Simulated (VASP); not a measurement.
# MgB2 (P6/mmm) in VASP: further runs

Runs on MgB2. Level: PBEsol. Tasks: single point, relaxation of cell and atoms.

All numbers are computed with VASP 6.6.1; they aren't measurements. Logs are shortened: lines on timing, memory, paths and dates and some standing lists are left out, and cuts for length are marked.

## (1) The cell of the first run

The structure is hexagonal, space group P6/mmm (No. 191). Conventional cell: a = 3.064 Å, b = 3.064 Å, c = 3.497 Å, α = 90.00°, β = 90.00°, γ = 120.00°. Within 3.3 Å of Mg (site symmetry 6/mmm) lie 12 B at 2.49 Å and 6 Mg at 3.06 Å. B (site symmetry -6m2) has 3 B at 1.77 Å within 2.3 Å.

## (2) Single point, PBEsol

INCAR

```
ALGO = Normal ; EDIFF = 1E-6
ENCUT = 520 ; GGA = PS
ISIF = 2 ; ISMEAR = 0
LASPH = True ; LCHARG = True
LELF = True ; LREAL = False
LVHAR = True ; LWAVE = False
NBANDS = 11 ; NELM = 100
PREC = Accurate ; SIGMA = 0.1
```

KPOINTS

```
k-points
0
Gamma
  24 24 18
```

POSCAR

```
MgB2
1.0
    3.0642867870      0.0000000000      0.0000000000
   -1.5321433935      2.6537502020      0.0000000000
    0.0000000000      0.0000000000      3.4967496283
Mg B
1 2
Direct
    0.0000000000      0.0000000000      0.0000000000
    0.3333333333      0.6666666667      0.5000000000
    0.6666666667      0.3333333333      0.5000000000
```

Potentials or basis: VASP PAW PBE potentials, release 64 (Mg, B).

The run is started by

```bash
$ cat potpaw_PBE.64/Mg/POTCAR potpaw_PBE.64/B/POTCAR > POTCAR
$ mpirun -np 1 vasp_std > vasp.out
```

OUTCAR:

```text
EDIFF = 1E-6
   ENCUT = 520
   GGA = PS
   ISIF = 2
   ISMEAR = 0
   LASPH = True
   LREAL = False
   NELM = 100
   PREC = Accurate

 ion  position               nearest neighbor table
   1  0.000  0.000  0.000-   2 2.49   3 2.49   2 2.49   3 2.49   2 2.49   2 2.49   3 2.49   3 2.49
                             3 2.49   3 2.49   2 2.49   2 2.49
   2  0.333  0.667  0.500-   3 1.77   3 1.77   3 1.77   1 2.49   1 2.49   1 2.49   1 2.49   1 2.49
                             1 2.49
   3  0.667  0.333  0.500-   2 1.77   2 1.77   2 1.77   1 2.49   1 2.49   1 2.49   1 2.49   1 2.49
                             1 2.49

  LATTYP: Found a hexagonal cell.
 ALAT       =     3.0642867870
 C/A-ratio  =     1.1411300154

  Lattice vectors:

 A1 = (   3.0642867870,   0.0000000000,   0.0000000000)
 A2 = (  -1.5321433935,   2.6537502020,   0.0000000000)
 A3 = (   0.0000000000,   0.0000000000,   3.4967496283)

Analysis of symmetry for initial positions (statically):
=====================================================================
 Subroutine PRICEL returns:
 Original cell was already a primitive cell.

 Routine SETGRP: Setting up the symmetry group for a
 hexagonal supercell.

 Subroutine GETGRP returns: Found 24 space group operations
 (whereof 24 operations were pure point group operations)
 out of a pool of 24 trial point group operations.

The static configuration has the point symmetry D_6h.

Analysis of symmetry for dynamics (positions and initial velocities):
=====================================================================
 Subroutine PRICEL returns:
 Original cell was already a primitive cell.

 Routine SETGRP: Setting up the symmetry group for a
 hexagonal supercell.

 Subroutine GETGRP returns: Found 24 space group operations
 (whereof 24 operations were pure point group operations)
 out of a pool of 24 trial point group operations.

The dynamic configuration has the point symmetry D_6h.

 Subroutine INISYM returns: Found 24 space group operations
 (whereof 24 operations are pure point group operations),
 and found     1 'primitive' translations

----------------------------------------------------------------------------------------

                                     Primitive cell

  volume of cell :      28.4350

  direct lattice vectors                    reciprocal lattice vectors
[... 98 lines left out ...]
   TEBEG  =    0.0;   TEEND  =   0.0 temperature during run
   PSTRESS=    0.0 pullay stress
   NELECT =       8.0000    total number of electrons
   NUPDOWN=      -1.0000    fix difference up-down
   EMIN   =  10.00;   EMAX   =-10.00  energy-range for DOS
   EFERMI =   0.00;   METHOD = LEGACY
   ISMEAR =     0;   SIGMA  =   0.10  broadening in eV -4-tet -1-fermi 0-gaus
   EFERMI_NEDOS =   21; number of points for ismear=-14 and -15
   IALGO  =     38    algorithm
   IMIX   =      4    mixing-type and parameters
     AMIX     =   0.40;   BMIX     =  1.00
     AMIX_MAG =   1.60;   BMIX_MAG =  1.00
  volume/ion in A,a.u.               =       9.48        63.96
  Fermi-wavevector in a.u.,A,eV,Ry     =   1.072721  2.027149 15.656640  1.150731
  Thomas-Fermi vector in A             =   2.208500
   LORBIT       =      0    0 simple, 1 ext, 2 COOP (PROOUT), +10 PAW based schemes
   GGA     = PS    functional components
   LHFCALC =     F    Hartree Fock is set to
   AEXX    =    0.0000 exact exchange contribution
   IVDW    =     0    specifies the selected vdW correction
   LEPSILON=     F    determine dielectric tensor
   LRPA    =     F    only Hartree local field effects (RPA)
 non-spin polarized calculation
 Gauss-broadening in eV      SIGMA  =   0.10
  energy-cutoff  :      520.00
  volume of cell :       28.44
 maximum number of plane-waves:       781
 NGX is ok and might be reduce to    24
   NGX = 11   NGY = 11   NGZ = 13

 number of electron       8.0000000 magnetization

 Free energy of the ion-electron system (eV)
  ---------------------------------------------------
  ext. energy  EPLUGINS =         0.00000000
  ---------------------------------------------------
  free energy    TOTEN  =       -16.22491708 eV

  energy without entropy =      -16.22141796  energy(sigma->0) =      -16.22316752

 E-fermi :   5.3305     XC(G=0): -11.0763

 val. band max:        5.3265056152   @ k =   0.0417   0.0417   0.1111
 cond. band min:       5.3307739489   @ k =   0.2500   0.2500   0.4444
 fundamental gap:      0.0042683337
 Fermi energy:         5.3305166384

 k-point     1 :       0.0000    0.0000    0.0000
  band No.  band energies     occupation
      1      -7.1776      2.00000
      2       2.3789      2.00000
      3       5.7388      0.00000
      4       5.7388      0.00000
      5       7.0385      0.00000
      6      11.7127      0.00000
      7      11.7127      0.00000
      8      13.6804      0.00000
      9      15.4742      0.00000
     10      18.1210      0.00000
     11      21.6293      0.00000
[... 309 lines left out ...]
 k-point    24 :       0.4583    0.0417    0.0000
  band No.  band energies     occupation
      1      -3.3425      2.00000
      2      -2.3952      2.00000
      3       3.0156      2.00000
      4       5.5519      0.00174
      5       8.5163      0.00000
      6       9.3815      0.00000
      7      10.7515      0.00000
      8      12.7083      0.00000
      9      17.6153      0.00000
     10      19.0281      0.00000
     11      20.1274      0.00000

 [... further k-points ...]

------------------------ aborting loop because EDIFF is reached ----------------------------------------

  FORCE on cell =-STRESS in cart. coord.  units (eV):
  Direction    XX          YY          ZZ          XY          YZ          ZX
  --------------------------------------------------------------------------------------
  -------------------------------------------------------------------------------------
  Total        0.0110151      0.0110151     -0.0304291     -0.0000000     -0.0000000      0.0000000
  in kB        0.6206463      0.6206463     -1.7145317     -0.0000000     -0.0000000      0.0000000
  external PRESSURE =      -0.1577463 kB  Pullay stress =       0.0000000 kB

 VOLUME and BASIS-vectors are now :
 -----------------------------------------------------------------------------
  energy-cutoff  :      520.00
  volume of cell :       28.44
      direct lattice vectors                 reciprocal lattice vectors
     3.064286787  0.000000000  0.000000000     0.326340212  0.188412609  0.000000000
    -1.532143393  2.653750202  0.000000000     0.000000000  0.376825219  0.000000000
     0.000000000  0.000000000  3.496749628     0.000000000  0.000000000  0.285979869

 POSITION                                       TOTAL-FORCE (eV/Angst)
 -----------------------------------------------------------------------------------
      0.00000      0.00000      0.00000         0.000000      0.000000      0.000000
     -0.00000      1.76917      1.74837         0.000000      0.000000     -0.000000
      1.53214      0.88458      1.74837        -0.000000      0.000000      0.000000
 -----------------------------------------------------------------------------------
    total drift:                                0.000000     -0.000000      0.000000

  FREE ENERGIE OF THE ION-ELECTRON SYSTEM (eV)
  ---------------------------------------------------
  free  energy   TOTEN  =       -16.2249170795 eV

  energy  without entropy=      -16.2214179616  energy(sigma->0) =      -16.22316752
```

OSZICAR:

```text
N       E                     dE             d eps       ncg     rms          rms(c)
DAV:   1     0.331015777633E+01    0.33102E+01   -0.38253E+03 14548   0.613E+02
DAV:   2    -0.173135974937E+02   -0.20624E+02   -0.19365E+02 17168   0.106E+02
DAV:   3    -0.178488431726E+02   -0.53525E+00   -0.53270E+00 17454   0.142E+01
DAV:   4    -0.178501285674E+02   -0.12854E-02   -0.12853E-02 15511   0.762E-01
DAV:   5    -0.178501337326E+02   -0.51652E-05   -0.51656E-05 16809   0.497E-02    0.524E+00
DAV:   6    -0.164642994271E+02    0.13858E+01   -0.17327E+00 15290   0.603E+00    0.247E+00
DAV:   7    -0.162309161695E+02    0.23338E+00   -0.87371E-01 15882   0.430E+00    0.745E-01
DAV:   8    -0.162342835457E+02   -0.33674E-02   -0.91260E-02 15065   0.164E+00    0.370E-01
DAV:   9    -0.162250385504E+02    0.92450E-02   -0.21137E-02 14989   0.660E-01    0.650E-02
DAV:  10    -0.162249229741E+02    0.11558E-03   -0.11511E-03 16681   0.189E-01    0.199E-02
DAV:  11    -0.162249185293E+02    0.44448E-05   -0.46163E-05 14947   0.412E-02    0.476E-03
DAV:  12    -0.162249172216E+02    0.13077E-05   -0.80109E-06 15202   0.129E-02    0.202E-03
DAV:  13    -0.162249170795E+02    0.14207E-06   -0.47017E-07  8002   0.373E-03
   1 F= -.16224917E+02 E0= -.16223168E+02  d E =-.349912E-02
```

Wall time 66 s (1 thread of AMD EPYC 9R45 (Zen 5), shared host); peak memory 0.28 GiB.

What came out:

| Item | Value |
| --- | --- |
| Free energy | -16.2249 eV |
| Pressure | 0.0 GPa |
| Band gap on the k mesh | zero (band 4 reaches 7.17 eV, above the bottom of band 5 at 3.29 eV) |

Caveat: the PAW data sets were made with another functional, which shifts forces and pressure a little.

## (3) Relaxation of cell and atoms, PBEsol

This run uses another cell than the first one, of 9.64 Å³/atom, 1.017 times its volume.

INCAR

```
SYSTEM = MgB2
ALGO = Normal
EDIFF = 1E-6
EDIFFG = -0.003
ENCUT = 600
GGA = PS
IBRION = 2
ISIF = 3
ISMEAR = 0
LASPH = .True.
LCHARG = .False.
LREAL = .False.
LWAVE = .False.
NELM = 80
NSW = 80
PREC = Accurate
SIGMA = 0.1
```

KPOINTS

```
k-points
0
Gamma
  24 24 18
  0 0 0
```

POSCAR

```
MgB2
1.0
    3.0800000000      0.0000000000      0.0000000000
   -1.5400000000      2.6673582400      0.0000000000
    0.0000000000      0.0000000000      3.5200000000
Mg B
1 2
Direct
    0.0000000000      0.0000000000      0.0000000000
    0.3333333333      0.6666666667      0.5000000000
    0.6666666667      0.3333333333      0.5000000000
```

Potentials or basis: VASP PAW PBE potentials, release 64 (Mg, B).

The run is started by

```bash
$ cat potpaw_PBE.64/Mg/POTCAR potpaw_PBE.64/B/POTCAR > POTCAR
$ mpirun -np 1 vasp_std > vasp.out
```

Wall time 2.9 min (1 thread of AMD EPYC 9R45 (Zen 5), shared host); peak memory 0.31 GiB.

It converged, with:

```yaml
Free_energy: -16.2272 eV
Relaxed_volume: 9.47 Å³/atom
Relaxed_cell: a = 3.065 Å, b = 3.065 Å, c = 3.494 Å, α = 90.00°, β = 90.00°, γ = 120.00°
Space_group_after_relaxing_to_0.05_Å: P6/mmm (No. 191)
Energy_gained_by_relaxing: 1.3 meV/atom
Ionic_steps: 5
Pressure_after_relaxing: 0.0 GPa
Band_gap_on_the_k_mesh: zero (band 4 reaches 7.18 eV, above the bottom of band 5 at 3.29 eV)
```

Step by step:
```tsv
step	energy change (eV)	largest force (eV/Å)	pressure (GPa)	volume (Å³)
1	0.0000	0.0000	-2.54	28.92
2	-0.0032	0.0000	0.94	28.28
3	-0.0037	0.0000	-0.03	28.45
4	-0.0039	0.0000	-0.01	28.43
5	-0.0039	0.0000	0.00	28.42
```

Final structure:
```yaml
crystal:
  lattice:
    - [3.06477, 0.00000, 0.00000]
    - [-1.53238, 2.65417, 0.00000]
    - [0.00000, 0.00000, 3.49418]
  atoms:
    - { symbol: Mg, position: [0.00000, 0.00000, 0.00000] }
    - { symbol: B, position: [0.33333, 0.66667, 0.50000] }
    - { symbol: B, position: [0.66667, 0.33333, 0.50000] }
```

Levels at points of the mesh, in eV from the Fermi level:
```
           k point  band 2  band 3  band 4  band 5  band 6  band 7
(0.00, 0.00, 0.00)   -2.94    0.40    0.40    1.72    6.38    6.38
(0.50, 0.00, 0.00)   -7.90   -2.18    0.24    3.15    3.89    5.44
(0.00, 0.00, 0.50)   -7.52    0.80    0.80    6.70    6.70    8.08
(0.50, 0.00, 0.50)   -6.97   -3.61   -1.88   -1.31    5.84    8.93
```

Caveat: the PAW data sets were made with another functional, which shifts forces and pressure a little.
